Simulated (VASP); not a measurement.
# Tb3Si2F (P6mm) in VASP: single point with PBE

Aim: the single point of Tb3Si2F with PBE.

Program: VASP 6.6.1. These are calculated values, not measurements. Logs are shortened: lines on timing, memory, paths and dates and some standing lists are left out, and cuts for length are marked.

**1. The cell of the first run**

Symmetry: P6mm, No. 183, hexagonal system. Conventional cell: a = 4.100 Å, b = 4.100 Å, c = 5.227 Å, α = 90.00°, β = 90.00°, γ = 120.00°. Tb (site symmetry 2mm) has 2 Si at 1.31 Å within 1.8 Å. Within 1.8 Å of Si (site symmetry 3m) lie 3 Tb at 1.31 Å. Within 3.5 Å of F (site symmetry 6mm) lie 6 Tb at 2.62 Å and 6 Si at 3.23 Å.

**2. Single point, PBE**

The input, INCAR:

```
SYSTEM = Tb3Si2F
ALGO = Normal
EDIFF = 1E-7
ENCUT = 520
GGA = PE
ISIF = 2
ISMEAR = 0
LASPH = .TRUE.
LCHARG = .FALSE.
LREAL = .FALSE.
LWAVE = .FALSE.
NBANDS = 45
NELM = 80
PREC = Accurate
SIGMA = 0.1
```

The input, KPOINTS:

```
k-points
0
G
  6 6 4
  0 0 0
```

The input, POSCAR:

```
Tb3Si2F
1.0
    4.1000609400      0.0000000000      0.0000000000
   -2.0500304700      3.5507569300      0.0000000000
    0.0000000000      0.0000000000      5.2267820000
Tb Si F
3 2 1
Direct
    0.5000000000      0.0000000000      0.3235544000
    0.0000000000      0.5000000000      0.3235544000
    0.5000000000      0.5000000000      0.3235544000
    0.3333333300      0.6666666700      0.4313939800
    0.6666666700      0.3333333300      0.4313939800
    0.0000000000      0.0000000000      0.0106464100
```

Potentials or basis: VASP PAW PBE potentials, release 64 (Tb, Si, F).

On the command line:

```bash
$ cat potpaw_PBE.64/Tb/POTCAR potpaw_PBE.64/Si/POTCAR potpaw_PBE.64/F/POTCAR > POTCAR
$ mpirun -np 1 vasp_std > vasp.out
```

OUTCAR:

```text
SYSTEM = Tb3Si2F
   EDIFF = 1E-7
   ENCUT = 520
   GGA = PE
   ISIF = 2
   ISMEAR = 0
   LASPH = .TRUE.
   LREAL = .FALSE.
   NELM = 80
   PREC = Accurate

 ion  position               nearest neighbor table
   1  0.500  0.000  0.324-   4 1.31   5 1.31   2 2.05   3 2.05   3 2.05   2 2.05   6 2.62   6 2.62
                             4 3.18   5 3.18   5 3.18   4 3.18   3 3.55   2 3.55   3 3.55   2 3.55
   2  0.000  0.500  0.324-   4 1.31   5 1.31   1 2.05   1 2.05   3 2.05   3 2.05   6 2.62   6 2.62
                             5 3.18   4 3.18   5 3.18   4 3.18   3 3.55   3 3.55   1 3.55   1 3.55
   3  0.500  0.500  0.324-   4 1.31   5 1.31   1 2.05   1 2.05   2 2.05   2 2.05   6 2.62   6 2.62
                             5 3.18   4 3.18   5 3.18   4 3.18   2 3.55   2 3.55   1 3.55   1 3.55
   4  0.333  0.667  0.431-   1 1.31   2 1.31   3 1.31   5 2.37   5 2.37   5 2.37   3 3.18   3 3.18
                             2 3.18   1 3.18   1 3.18   2 3.18
   5  0.667  0.333  0.431-   1 1.31   2 1.31   3 1.31   4 2.37   4 2.37   4 2.37   3 3.18   3 3.18
                             2 3.18   1 3.18   1 3.18   2 3.18
   6  0.000  0.000  0.011-   2 2.62   3 2.62   2 2.62   3 2.62   1 2.62   1 2.62

 -----------------------------------------------------------------------------
|                                                                             |
|           W    W    AA    RRRRR   N    N  II  N    N   GGGG   !!!           |
|           W    W   A  A   R    R  NN   N  II  NN   N  G    G  !!!           |
|           W    W  A    A  R    R  N N  N  II  N N  N  G       !!!           |
|           W WW W  AAAAAA  RRRRR   N  N N  II  N  N N  G  GGG   !            |
|           WW  WW  A    A  R   R   N   NN  II  N   NN  G    G                |
|           W    W  A    A  R    R  N    N  II  N    N   GGGG   !!!           |
|                                                                             |
|     The distance between some ions is very small. Please check the          |
|     nearest-neighbor list in the OUTCAR file.                               |
|     I HOPE YOU KNOW WHAT YOU ARE DOING!                                     |
|                                                                             |
 -----------------------------------------------------------------------------

  LATTYP: Found a hexagonal cell.
 ALAT       =     4.1000609400
 C/A-ratio  =     1.2748059301

  Lattice vectors:

 A1 = (   4.1000609400,   0.0000000000,   0.0000000000)
 A2 = (  -2.0500304700,   3.5507569300,   0.0000000000)
 A3 = (   0.0000000000,   0.0000000000,   5.2267820000)

Analysis of symmetry for initial positions (statically):
=====================================================================
 Subroutine PRICEL returns:
 Original cell was already a primitive cell.

 Routine SETGRP: Setting up the symmetry group for a
 hexagonal supercell.

 Subroutine GETGRP returns: Found 12 space group operations
 (whereof 12 operations were pure point group operations)
 out of a pool of 24 trial point group operations.

The static configuration has the point symmetry C_6v.

Analysis of symmetry for dynamics (positions and initial velocities):
=====================================================================
 Subroutine PRICEL returns:
 Original cell was already a primitive cell.

 Routine SETGRP: Setting up the symmetry group for a
 hexagonal supercell.

 Subroutine GETGRP returns: Found 12 space group operations
 (whereof 12 operations were pure point group operations)
 out of a pool of 24 trial point group operations.

The dynamic configuration has the point symmetry C_6v.

 Subroutine INISYM returns: Found 12 space group operations
 (whereof 12 operations are pure point group operations),
 and found     1 'primitive' translations

----------------------------------------------------------------------------------------

                                     Primitive cell

  volume of cell :      76.0932

  direct lattice vectors                    reciprocal lattice vectors
     4.100060940  0.000000000  0.000000000     0.243898814  0.140815046  0.000000000
    -2.050030470  3.550756930  0.000000000     0.000000000  0.281630092  0.000000000
     0.000000000  0.000000000  5.226782000     0.000000000  0.000000000  0.191322309

  length of vectors
     4.100060940  4.100060939  5.226782000     0.281630092  0.281630092  0.191322309

  position of ions in fractional coordinates (direct lattice)
     0.500000000  0.000000000  0.323554400
     0.000000000  0.500000000  0.323554400
     0.500000000  0.500000000  0.323554400
     0.333333330  0.666666670  0.431393980
     0.666666670  0.333333330  0.431393980
     0.000000000  0.000000000  0.010646410

  ion indices of the primitive-cell ions
   primitive index   ion index
                 1           1
                 2           2
                 3           3
                 4           4
                 5           5
                 6           6

----------------------------------------------------------------------------------------

 KPOINTS: k-points

Automatic generation of k-mesh.
 Grid dimensions read from file:
 generate k-points for:    6    6    4

 Generating k-lattice:

  Cartesian coordinates                     Fractional coordinates (reciprocal lattice)
     0.040649802  0.023469174  0.000000000     0.166666667  0.000000000  0.000000000
     0.000000000  0.046938349  0.000000000     0.000000000  0.166666667  0.000000000
     0.000000000  0.000000000  0.047830577     0.000000000  0.000000000  0.250000000

  Length of vectors
     0.046938349  0.046938349  0.047830577

  Shift w.r.t. Gamma in fractional coordinates (k-lattice)
     0.000000000  0.000000000  0.000000000

 Subroutine IBZKPT returns following result:
 ===========================================

 Found     21 irreducible k-points:

 Following reciprocal coordinates:
            Coordinates               Weight
  0.000000  0.000000  0.000000      1.000000
  0.166667 -0.000000  0.000000      6.000000
  0.333333 -0.000000  0.000000      6.000000
  0.500000  0.000000  0.000000      3.000000
  0.166667  0.166667  0.000000      6.000000
  0.333333  0.166667  0.000000     12.000000
[... 13 lines left out ...]
  0.333333  0.166667  0.500000     12.000000
  0.333333  0.333333  0.500000      2.000000
   k-points           NKPTS =     21   k-points in BZ     NKDIM =     21   number of bands    NBANDS=     45
   number of dos      NEDOS =    301   number of ions     NIONS =      6
   total plane-waves  NPLWV =  36000
   dimension x,y,z NGX =    30 NGY =   30 NGZ =   40
   dimension x,y,z NGXF=    60 NGYF=   60 NGZF=   80
   ions per type =               3   2   1
   NGX,Y,Z   is equivalent  to a cutoff of  12.16, 12.16, 12.72 a.u.
   NGXF,Y,Z  is equivalent  to a cutoff of  24.33, 24.33, 25.45 a.u.
 SYSTEM =  Tb3Si2F
   PREC   = accura    normal or accurate (medium, high low for compatibility)
   ISTART =      0    job   : 0-new  1-cont  2-samecut
   ICHARG =      2    charge: 1-file 2-atom 10-const
   ISPIN  =      1    spin polarized calculation?
   LNONCOLLINEAR =      F non collinear calculations
   LSORBIT =      F    spin-orbit coupling
   LASPH  =      T    aspherical Exc in radial PAW
   ENCUT  =  520.0 eV  38.22 Ry    6.18 a.u.   7.62  7.62  9.72*2*pi/ulx,y,z
   NELM   =     80;   NELMIN=  2; NELMDL= -5     # of ELM steps
   EDIFF  = 0.1E-06   stopping-criterion for ELM
   LREAL  =      F    real-space projection
   EDIFFG = 0.1E-05   stopping-criterion for IOM
   NSW    =      0    number of steps for IOM
   IBRION =     -1    ionic relax: 0-MD 1-quasi-New 2-CG
   NFREE  =      0    steps in history (QN), initial steepest desc. (CG)
   ISIF   =      2    stress and relaxation
   ISYM   =      2    0-nonsym 1-usesym 2-fastsym
   POTIM  = 0.5000    time-step for ionic-motion
   TEBEG  =    0.0;   TEEND  =   0.0 temperature during run
   PSTRESS=    0.0 pullay stress
   NELECT =      72.0000    total number of electrons
   NUPDOWN=      -1.0000    fix difference up-down
   EMIN   =  10.00;   EMAX   =-10.00  energy-range for DOS
   EFERMI =   0.00;   METHOD = LEGACY
   ISMEAR =     0;   SIGMA  =   0.10  broadening in eV -4-tet -1-fermi 0-gaus
   EFERMI_NEDOS =   21; number of points for ismear=-14 and -15
   IALGO  =     38    algorithm
   IMIX   =      4    mixing-type and parameters
     AMIX     =   0.40;   BMIX     =  1.00
     AMIX_MAG =   1.60;   BMIX_MAG =  1.00
  volume/ion in A,a.u.               =      12.68        85.58
  Fermi-wavevector in a.u.,A,eV,Ry     =   1.607202  3.037171 35.145183  2.583098
  Thomas-Fermi vector in A             =   2.703268
   LORBIT       =      0    0 simple, 1 ext, 2 COOP (PROOUT), +10 PAW based schemes
   GGA     = PE    functional components
   LHFCALC =     F    Hartree Fock is set to
   AEXX    =    0.0000 exact exchange contribution
   IVDW    =     0    specifies the selected vdW correction
   LEPSILON=     F    determine dielectric tensor
   LRPA    =     F    only Hartree local field effects (RPA)
 non-spin polarized calculation
 Gauss-broadening in eV      SIGMA  =   0.10
  energy-cutoff  :      520.00
  volume of cell :       76.09
 maximum number of plane-waves:      2065
   NGX = 15   NGY = 15   NGZ = 19

 number of electron      72.0000006 magnetization

 Free energy of the ion-electron system (eV)
  ---------------------------------------------------
  ext. energy  EPLUGINS =         0.00000000
  ---------------------------------------------------
  free energy    TOTEN  =       150.60906949 eV

  energy without entropy =      150.64706895  energy(sigma->0) =      150.62806922

 E-fermi :   5.2636     XC(G=0): -11.3368

 val. band max:        5.2624991687   @ k =   0.3333   0.1667   0.0000
 cond. band min:       5.2803212613   @ k =   0.3333   0.1667   0.2500
 fundamental gap:      0.0178220926
 Fermi energy:         5.2635900266

 k-point     1 :       0.0000    0.0000    0.0000
  band No.  band energies     occupation
      1     -44.8177      2.00000
      2     -38.5924      2.00000
      3     -38.5924      2.00000
      4     -28.2170      2.00000
      5     -22.8564      2.00000
      6     -22.8564      2.00000
[... 37 lines left out ...]
     44       6.2795      0.00000
     45       6.7618      0.00000
[... 919 lines left out ...]
      5     -22.9300      2.00000
      6     -20.7076      2.00000
[... 37 lines left out ...]
     44       8.6805      0.00000
     45       9.4268      0.00000

------------------------ aborting loop because EDIFF is reached ----------------------------------------

  FORCE on cell =-STRESS in cart. coord.  units (eV):
  Direction    XX          YY          ZZ          XY          YZ          ZX
  --------------------------------------------------------------------------------------
  -------------------------------------------------------------------------------------
  Total      272.1893481    272.1893479    104.7299306      0.0000000      0.0000000      0.0000000
  in kB     5731.0746567   5731.0746531   2205.1379144      0.0000000      0.0000000      0.0000000
  external PRESSURE =    4555.7624081 kB  Pullay stress =       0.0000000 kB

 VOLUME and BASIS-vectors are now :
 -----------------------------------------------------------------------------
  energy-cutoff  :      520.00
  volume of cell :       76.09
      direct lattice vectors                 reciprocal lattice vectors
     4.100060940  0.000000000  0.000000000     0.243898814  0.140815046  0.000000000
    -2.050030470  3.550756930  0.000000000     0.000000000  0.281630092  0.000000000
     0.000000000  0.000000000  5.226782000     0.000000000  0.000000000  0.191322309

 POSITION                                       TOTAL-FORCE (eV/Angst)
 -----------------------------------------------------------------------------------
      2.05003      0.00000      1.69115         0.000000      0.000000    -63.238968
     -1.02502      1.77538      1.69115         0.000000      0.000000    -63.238968
      1.02502      1.77538      1.69115         0.000000      0.000000    -63.238968
     -0.00000      2.36717      2.25480         0.000000      0.000000     95.132778
      2.05003      1.18359      2.25480        -0.000000     -0.000000     95.132778
      0.00000      0.00000      0.05565        -0.000000      0.000000     -0.548652
 -----------------------------------------------------------------------------------
    total drift:                                0.000001      0.000002     -0.007905

  FREE ENERGIE OF THE ION-ELECTRON SYSTEM (eV)
  ---------------------------------------------------
  free  energy   TOTEN  =       150.6090694943 eV

  energy  without entropy=      150.6470689478  energy(sigma->0) =      150.62806922
```

Run time: 4.4 min. Hardware: 1 thread of Intel Xeon 6975P-C (Granite Rapids), shared host; peak memory 0.22 GiB.

What came out:

| Quantity | Value |
| --- | --- |
| Free energy | 150.6091 eV |
| Pressure | 455.6 GPa |
| Largest force | 95.133 eV/Å |
| Band gap on the k mesh | zero (band 36 reaches 5.62 eV, above the bottom of band 37 at 5.16 eV) |

Forces on the atoms (eV/Å):
```
Tb    0.000   0.000 -63.239
Tb    0.000   0.000 -63.239
Tb    0.000   0.000 -63.239
Si    0.000   0.000  95.133
Si    0.000   0.000  95.133
F     0.000   0.000  -0.549
```

Caveat: spin-orbit coupling is left out, which moves the levels of the heavy elements; the run has no spin polarisation; without U or exact exchange the f levels are misplaced, which can close gaps and shift moments and volumes; forces of over 1 eV/Å act on the atoms, so gaps and moduli don't describe the material at rest. Spin polarisation is off, so any magnetic state and its effect on volume and gap are missing.
